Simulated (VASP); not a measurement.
A run of VASP 6.6.1 is set up as follows.

POSCAR

```
CaSBr
1.0
    4.2055400000      0.0000000000      0.0000000000
    0.0000000000      4.2055400000      0.0000000000
    0.0000000000      0.0000000000      8.6236460000
Ca S Br
2 2 2
Direct
    0.0000000000      0.5000000000      0.1400000000
    0.5000000000      0.0000000000      0.8600000000
    0.0000000000      0.0000000000      0.0000000000
    0.5000000000      0.5000000000      0.0000000000
    0.0000000000      0.5000000000      0.6700000000
    0.5000000000      0.0000000000      0.3300000000
```

Contents of INCAR.step1:

```
SYSTEM = CaSBr
PREC = Accurate ; ENCUT = 400
EDIFF = 1E-5 ; ISMEAR = -1
SIGMA = 0.1 ; LREAL = .False.
LASPH = .True. ; NELM = 120
ALGO = Normal ; ISIF = 2
LWAVE = .True. ; LCHARG = .False.
NBANDS = 32 ; GGA = PE
GGA_COMPAT = .False.
```

The input INCAR.step2:

```
SYSTEM = CaSBr
PREC = Accurate ; ENCUT = 400
EDIFF = 1E-6 ; ISMEAR = -1
SIGMA = 0.1 ; LREAL = .False.
LASPH = .True. ; NELM = 120
ALGO = Normal ; ISIF = 2
LWAVE = .False. ; LCHARG = .False.
GGA = PE ; LHFCALC = .True.
AEXX = 0.25 ; PRECFOCK = Normal
NBANDS = 32 ; ISTART = 1
GGA_COMPAT = .False.
```

Contents of KPOINTS:

```
regular mesh
0
Gamma
  3 3 1
  0 0 0
```

Potentials or basis: VASP PAW PBE potentials, release 64 (Ca_sv, S, Br).

Run with:

```sh
$ cat potpaw_PBE.64/Ca_sv/POTCAR potpaw_PBE.64/S/POTCAR potpaw_PBE.64/Br/POTCAR > POTCAR
$ cp INCAR.step1 INCAR
$ mpirun -np 1 vasp_std > vasp.out
$ cp INCAR.step2 INCAR
$ mpirun -np 1 vasp_std > vasp.out
```

Problem. What does it give for the band gap on the k mesh?

Solution. Zero (bands 23 and 24 overlap by 1.38 eV).

Problem. Estimate the largest force.

Solution. 5.685 eV/Å.

Problem. Predict the pressure.

Solution. 13.8 GPa.

Stress tensor (GPa, compression positive):
```
13.99  0.00  0.00
 0.00 13.99  0.00
 0.00  0.00 13.42
```

Caveat: the k points lie up to 0.73 Å⁻¹ apart, too coarse for converged energies and pressures of a metal; the PAW data sets were made with another functional, which shifts forces and pressure a little.

The PBE0 single point behind this (6 atoms in its input) took 5.5 min (wall time) on one MPI rank of Intel Xeon 8481C. The host was shared, so the time is rough.
